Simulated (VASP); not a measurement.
# ZnSbO2 (P1) in VASP: single point with PBE

Aim: the single point of ZnSbO2 with PBE.

Program: VASP 6.6.1. These are calculated values, not measurements. Logs are shortened: lines on timing, memory, paths and dates and some standing lists are left out, and cuts for length are marked.

**1. The cell of the first run**

The typed cell holds 8 atoms: a = 5.230 Å, b = 5.122 Å, c = 5.878 Å, α = 91.74°, β = 84.71°, γ = 106.64°.

**2. Single point, PBE**

The input, INCAR:

```
SYSTEM = ZnSbO2
PREC = Accurate ; ENCUT = 600
EDIFF = 1E-6 ; ISMEAR = 0
SIGMA = 0.1 ; LREAL = .False.
LASPH = .True. ; NELM = 120
ALGO = Normal ; ISIF = 2
LWAVE = .False. ; LCHARG = .True.
GGA = PE ; LELF = .True.
LVHAR = .True. ; NBANDS = 39
GGA_COMPAT = .False.
```

The input, KPOINTS:

```
Automatic mesh
0
Gamma
  4 4 4
  0 0 0
```

The input, POSCAR:

```
ZnSbO2
1.0
    5.2156405902     -0.2492909677      0.3027398577
   -1.2306153304      4.9713439254     -0.0386154962
    0.1981325512     -0.0888437476      5.8740510072
Zn Sb O
2 2 4
Direct
    0.3721962153      0.4777996363     -0.0108645486
    0.7032399532      0.4834548715      0.4414521550
    0.0185130113      0.8387011122      0.8949685833
    0.0030606569      0.1391785839      0.4560263358
    0.6613796250      0.6475189099      0.7723925089
    0.8500183205      0.8124848290      0.2284399059
    0.0342880743      0.2332016431      0.9131439971
    0.3573041434      0.3676604140      0.3044410626
```

Potentials or basis: VASP PAW PBE potentials, release 64 (Zn, Sb, O).

The run is started by

```bash
cat potpaw_PBE.64/Zn/POTCAR potpaw_PBE.64/Sb/POTCAR potpaw_PBE.64/O/POTCAR > POTCAR
mpirun -np 1 vasp_std > vasp.out
```

OUTCAR:

```text
SYSTEM = ZnSbO2
   PREC = Accurate
   ENCUT = 600
   EDIFF = 1E-6
   ISMEAR = 0
   LREAL = .False.
   LASPH = .True.
   NELM = 120
   ISIF = 2
   GGA = PE

 ion  position               nearest neighbor table
   1  0.372  0.478  0.989-   5 1.90   7 1.93   8 1.94   3 3.06   3 3.32   3 3.36   4 3.41
   2  0.703  0.483  0.441-   8 1.97   6 2.05   5 2.11   4 2.68   4 3.28
   3  0.019  0.839  0.895-   7 2.00   5 2.03   6 2.07   1 3.06   4 3.06   1 3.32   1 3.36   4 3.60

   4  0.003  0.139  0.456-   8 2.03   6 2.13   2 2.68   7 2.73   3 3.06   2 3.28   1 3.41   3 3.60

   5  0.661  0.648  0.772-   1 1.90   3 2.03   2 2.11
   6  0.850  0.812  0.228-   2 2.05   3 2.07   4 2.13
   7  0.034  0.233  0.913-   1 1.93   3 2.00   4 2.73
   8  0.357  0.368  0.304-   1 1.94   2 1.97   4 2.03

  LATTYP: Found a triclinic cell.
 ALAT       =     5.2303636751
 B/A-ratio  =     0.9791937431
 C/A-ratio  =     1.1238344774
 COS(alpha) =     0.0303051094
 COS(beta)  =     0.0921743410
 COS(gamma) =     0.2863068586

  Lattice vectors:

 A1 = (  -5.2156405902,   0.2492909677,  -0.3027398577)
 A2 = (  -1.2306153304,   4.9713439254,  -0.0386154962)
 A3 = (  -0.1981325512,   0.0888437476,  -5.8740510072)

Analysis of symmetry for initial positions (statically):
=====================================================================
 Subroutine PRICEL returns:
 Original cell was already a primitive cell.

 Routine SETGRP: Setting up the symmetry group for a
 triclinic supercell.

 Subroutine GETGRP returns: Found  1 space group operations
 (whereof  1 operations were pure point group operations)
 out of a pool of  2 trial point group operations.

The static configuration has the point symmetry C_1 .

Analysis of symmetry for dynamics (positions and initial velocities):
=====================================================================
 Subroutine PRICEL returns:
 Original cell was already a primitive cell.

 Routine SETGRP: Setting up the symmetry group for a
 triclinic supercell.

 Subroutine GETGRP returns: Found  1 space group operations
 (whereof  1 operations were pure point group operations)
 out of a pool of  2 trial point group operations.

The dynamic configuration has the point symmetry C_1 .

 Subroutine INISYM returns: Found  1 space group operations
 (whereof  1 operations are pure point group operations),
 and found     1 'primitive' translations

----------------------------------------------------------------------------------------

                                     Primitive cell

  volume of cell :     150.2236

  direct lattice vectors                    reciprocal lattice vectors
     5.215640590 -0.249290968  0.302739858     0.194366872  0.048068644 -0.005828994
    -1.230615330  4.971343925 -0.038615496     0.009568743  0.203542920  0.002755787
     0.198132551 -0.088843748  5.874051007    -0.009954476 -0.001139313  0.170558799

  length of vectors
     5.230363675  5.121539385  5.878063027     0.200307396  0.203786347  0.170852842

  position of ions in fractional coordinates (direct lattice)
     0.372196215  0.477799636  0.989135451
     0.703239953  0.483454872  0.441452155
     0.018513011  0.838701112  0.894968583
     0.003060657  0.139178584  0.456026336
     0.661379625  0.647518910  0.772392509
     0.850018320  0.812484829  0.228439906
     0.034288074  0.233201643  0.913143997
     0.357304143  0.367660414  0.304441063

  ion indices of the primitive-cell ions
   primitive index   ion index
                 1           1
                 2           2
                 3           3
                 4           4
                 5           5
                 6           6
                 7           7
                 8           8

----------------------------------------------------------------------------------------

 KPOINTS: Automatic mesh

Automatic generation of k-mesh.
 Grid dimensions read from file:
 generate k-points for:    4    4    4

 Generating k-lattice:

  Cartesian coordinates                     Fractional coordinates (reciprocal lattice)
     0.048591718  0.012017161 -0.001457248     0.250000000 -0.000000000 -0.000000000
     0.002392186  0.050885730  0.000688947    -0.000000000  0.250000000  0.000000000
    -0.002488619 -0.000284828  0.042639700     0.000000000 -0.000000000  0.250000000

  Length of vectors
     0.050076849  0.050946587  0.042713210

  Shift w.r.t. Gamma in fractional coordinates (k-lattice)
     0.000000000  0.000000000  0.000000000

 Subroutine IBZKPT returns following result:
 ===========================================

 Found     36 irreducible k-points:

 Following reciprocal coordinates:
            Coordinates               Weight
  0.000000  0.000000  0.000000      1.000000
  0.250000  0.000000  0.000000      2.000000
  0.500000  0.000000  0.000000      1.000000
 -0.000000  0.250000  0.000000      2.000000
  0.250000  0.250000 -0.000000      2.000000
  0.500000  0.250000 -0.000000      2.000000
[... 16 lines left out ...]
  0.000000 -0.250000  0.250000      2.000000
  0.250000 -0.250000  0.250000      2.000000
 [... further k-points ...]
   k-points           NKPTS =     36   k-points in BZ     NKDIM =     36   number of bands    NBANDS=     39
   number of dos      NEDOS =    301   number of ions     NIONS =      8
   total plane-waves  NPLWV =  84672
   dimension x,y,z NGX =    42 NGY =   42 NGZ =   48
   dimension x,y,z NGXF=    84 NGYF=   84 NGZF=   96
   ions per type =               2   2   4
   NGX,Y,Z   is equivalent  to a cutoff of  13.35, 13.63, 13.58 a.u.
   NGXF,Y,Z  is equivalent  to a cutoff of  26.70, 27.27, 27.15 a.u.
 SYSTEM =  ZnSbO2
   PREC   = accura    normal or accurate (medium, high low for compatibility)
   ISTART =      0    job   : 0-new  1-cont  2-samecut
   ICHARG =      2    charge: 1-file 2-atom 10-const
   ISPIN  =      1    spin polarized calculation?
   LNONCOLLINEAR =      F non collinear calculations
   LSORBIT =      F    spin-orbit coupling
   LASPH  =      T    aspherical Exc in radial PAW
   ENCUT  =  600.0 eV  44.10 Ry    6.64 a.u.  10.45 10.23 11.74*2*pi/ulx,y,z
   NELM   =    120;   NELMIN=  2; NELMDL= -5     # of ELM steps
   EDIFF  = 0.1E-05   stopping-criterion for ELM
   LREAL  =      F    real-space projection
   EDIFFG = 0.1E-04   stopping-criterion for IOM
   NSW    =      0    number of steps for IOM
   IBRION =     -1    ionic relax: 0-MD 1-quasi-New 2-CG
   NFREE  =      0    steps in history (QN), initial steepest desc. (CG)
   ISIF   =      2    stress and relaxation
   ISYM   =      2    0-nonsym 1-usesym 2-fastsym
   POTIM  = 0.5000    time-step for ionic-motion
   TEBEG  =    0.0;   TEEND  =   0.0 temperature during run
   PSTRESS=    0.0 pullay stress
   NELECT =      58.0000    total number of electrons
   NUPDOWN=      -1.0000    fix difference up-down
   EMIN   =  10.00;   EMAX   =-10.00  energy-range for DOS
   EFERMI =   0.00;   METHOD = LEGACY
   ISMEAR =     0;   SIGMA  =   0.10  broadening in eV -4-tet -1-fermi 0-gaus
   EFERMI_NEDOS =   21; number of points for ismear=-14 and -15
   IALGO  =     38    algorithm
   IMIX   =      4    mixing-type and parameters
     AMIX     =   0.40;   BMIX     =  1.00
     AMIX_MAG =   1.60;   BMIX_MAG =  1.00
  volume/ion in A,a.u.               =      18.78       126.72
  Fermi-wavevector in a.u.,A,eV,Ry     =   1.192078  2.252701 19.334565  1.421050
  Thomas-Fermi vector in A             =   2.328125
   LORBIT       =      0    0 simple, 1 ext, 2 COOP (PROOUT), +10 PAW based schemes
   GGA     = PE    functional components
   LHFCALC =     F    Hartree Fock is set to
   AEXX    =    0.0000 exact exchange contribution
   IVDW    =     0    specifies the selected vdW correction
   LEPSILON=     F    determine dielectric tensor
   LRPA    =     F    only Hartree local field effects (RPA)
 non-spin polarized calculation
 Gauss-broadening in eV      SIGMA  =   0.10
  energy-cutoff  :      600.00
  volume of cell :      150.22
 maximum number of plane-waves:      5033
 NGX is ok and might be reduce to    42
   NGX = 21   NGY = 21   NGZ = 23

 number of electron      57.9999991 magnetization

 Free energy of the ion-electron system (eV)
  ---------------------------------------------------
  ext. energy  EPLUGINS =         0.00000000
  ---------------------------------------------------
  free energy    TOTEN  =       -38.57252641 eV

  energy without entropy =      -38.57252641  energy(sigma->0) =      -38.57252641

 E-fermi :   3.4855     XC(G=0):  -8.9734

 val. band max:        3.0602525234   @ k =   0.5000   0.0000   0.0000
 cond. band min:       4.3766383852   @ k =   0.5000   0.0000   0.0000
 fundamental gap:      1.3163858618
 Fermi energy:         3.4854646972

 k-point     1 :       0.0000    0.0000    0.0000
  band No.  band energies     occupation
      1     -16.2992      2.00000
      2     -15.5726      2.00000
      3     -15.3612      2.00000
      4     -14.9327      2.00000
      5      -6.3213      2.00000
      6      -5.9870      2.00000
[... 31 lines left out ...]
     38       9.3929      0.00000
     39      10.1880      0.00000

 k-point     2 :       0.2500    0.0000    0.0000
  band No.  band energies     occupation
      1     -16.2325      2.00000
      2     -15.6222      2.00000
      3     -15.3799      2.00000
      4     -14.9386      2.00000
      5      -6.3027      2.00000
      6      -6.0206      2.00000
[... 913 lines left out ...]
     38       9.5053      0.00000
     39      10.1497      0.00000

 k-point    24 :       0.2500   -0.2500    0.2500
  band No.  band energies     occupation
      1     -16.2055      2.00000
      2     -15.6159      2.00000
      3     -15.3862      2.00000
      4     -14.9582      2.00000
      5      -6.7403      2.00000
      6      -5.8859      2.00000
[... 31 lines left out ...]
     38       9.7518      0.00000
     39      10.0050      0.00000

 [... further k-points ...]

------------------------ aborting loop because EDIFF is reached ----------------------------------------

  FORCE on cell =-STRESS in cart. coord.  units (eV):
  Direction    XX          YY          ZZ          XY          YZ          ZX
  --------------------------------------------------------------------------------------
  -------------------------------------------------------------------------------------
  Total        0.2915851      0.0208041     -0.0655349      0.0396633     -0.1499008      0.0747908
  in kB        3.1098375      0.2218813     -0.6989483      0.4230199     -1.5987339      0.7976653
  external PRESSURE =       0.8775901 kB  Pullay stress =       0.0000000 kB

 VOLUME and BASIS-vectors are now :
 -----------------------------------------------------------------------------
  energy-cutoff  :      600.00
  volume of cell :      150.22
      direct lattice vectors                 reciprocal lattice vectors
     5.215640590 -0.249290968  0.302739858     0.194366872  0.048068644 -0.005828994
    -1.230615330  4.971343925 -0.038615496     0.009568743  0.203542920  0.002755787
     0.198132551 -0.088843748  5.874051007    -0.009954476 -0.001139313  0.170558799

 POSITION                                       TOTAL-FORCE (eV/Angst)
 -----------------------------------------------------------------------------------
      1.54923      2.19464      5.90446        -0.017741      0.027121      0.004018
      3.16037      2.18889      2.78734         0.051470     -0.023406      0.030641
     -0.75824      4.08534      5.23031         0.033375     -0.028871      0.001845
     -0.06496      0.65063      2.67427        -0.010284     -0.032361      0.022285
      2.80571      2.98554      4.71229         0.049788      0.050029     -0.033166
      3.47880      3.80694      1.56783         0.028112      0.070378     -0.026516
      0.07278      1.06965      5.36523        -0.076019     -0.019895     -0.035110
      1.47144      1.71165      1.88228        -0.058701     -0.042994      0.036003
 -----------------------------------------------------------------------------------
    total drift:                               -0.000779     -0.000170      0.000149

  FREE ENERGIE OF THE ION-ELECTRON SYSTEM (eV)
  ---------------------------------------------------
  free  energy   TOTEN  =       -38.5725264131 eV

  energy  without entropy=      -38.5725264131  energy(sigma->0) =      -38.57252641
```

Wall time 4.6 min (1 thread of Intel Xeon (Emerald Rapids), shared host); peak memory 0.42 GiB.

Results:

* Free energy: -38.5725 eV
* Pressure: 0.1 GPa
* Largest force: 0.086 eV/Å
* Band gap on the k mesh: 1.32 eV

Forces in eV/Å, atoms in the order of the input:
```
Zn  -0.018  0.027  0.004
Zn   0.051 -0.023  0.031
Sb   0.033 -0.029  0.002
Sb  -0.010 -0.032  0.022
O    0.050  0.050 -0.033
O    0.028  0.070 -0.027
O   -0.076 -0.020 -0.035
O   -0.059 -0.043  0.036
```

Stress tensor (GPa, compression positive):
```
 0.31  0.04  0.08
 0.04  0.02 -0.16
 0.08 -0.16 -0.07
```

Caveat: spin-orbit coupling is left out, which moves the levels of the heavy elements. A k mesh can miss the band edges.
